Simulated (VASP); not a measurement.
Crystal: Rb.

```
Rb
1.0
    -2.79250    2.79250    2.79250
     2.79250   -2.79250    2.79250
     2.79250    2.79250   -2.79250
Rb
1
Direct
  0.00000 0.00000 0.00000
```

| Item | Value |
| --- | --- |
| Program | VASP 6.6.1 |
| Task | relaxation of cell and atoms |
| Functional | revPBE |
| Potentials or basis | VASP PAW PBE potentials, release 64 (Rb_sv) |
| Cutoff | 500 eV |
| k mesh | 8 × 8 × 8 |
| Occupations | fermi-dirac, width 0.1 eV |
| Spin | no spin polarisation |

At the start: pressure 0.4 GPa; volume 87.10 Å³/atom.

How do energy, volume and symmetry change on relaxing?

Over 4 steps the energy falls by 14.0 meV/atom and the volume is 99.35 Å³/atom (+14.1 %); space group Im-3m (No. 229, to 0.1 Å) before and after.

Step by step:
```
step  energy change (eV)  largest force (eV/Å)  pressure (GPa)  volume (Å³)
   1              0.0000                0.0000            0.40        87.10
   2             -0.0060                0.0000            0.29        89.90
   3             -0.0139                0.0000            0.03        98.16
   4             -0.0140                0.0000            0.00        99.35
```

Final structure:
```cif
data_structure
_symmetry_space_group_name_H-M 'P 1'
_symmetry_Int_Tables_number 1
_cell_length_a 5.0535
_cell_length_b 5.0535
_cell_length_c 5.0535
_cell_angle_alpha 109.471
_cell_angle_beta 109.471
_cell_angle_gamma 109.471
_cell_volume 99.35
loop_
_atom_site_label
_atom_site_type_symbol
_atom_site_fract_x
_atom_site_fract_y
_atom_site_fract_z
_atom_site_occupancy
Rb1 Rb 0.00000 0.00000 0.00000 1
```

Caveat: the PAW data sets were made with another functional, which shifts forces and pressure a little.

The revPBE cell relaxation behind this took 55 s (wall time) on one MPI rank of Intel Xeon 8481C. Command: `mpirun -np 1 vasp_std > vasp.out`. The host was shared with other jobs, which can slow a run.
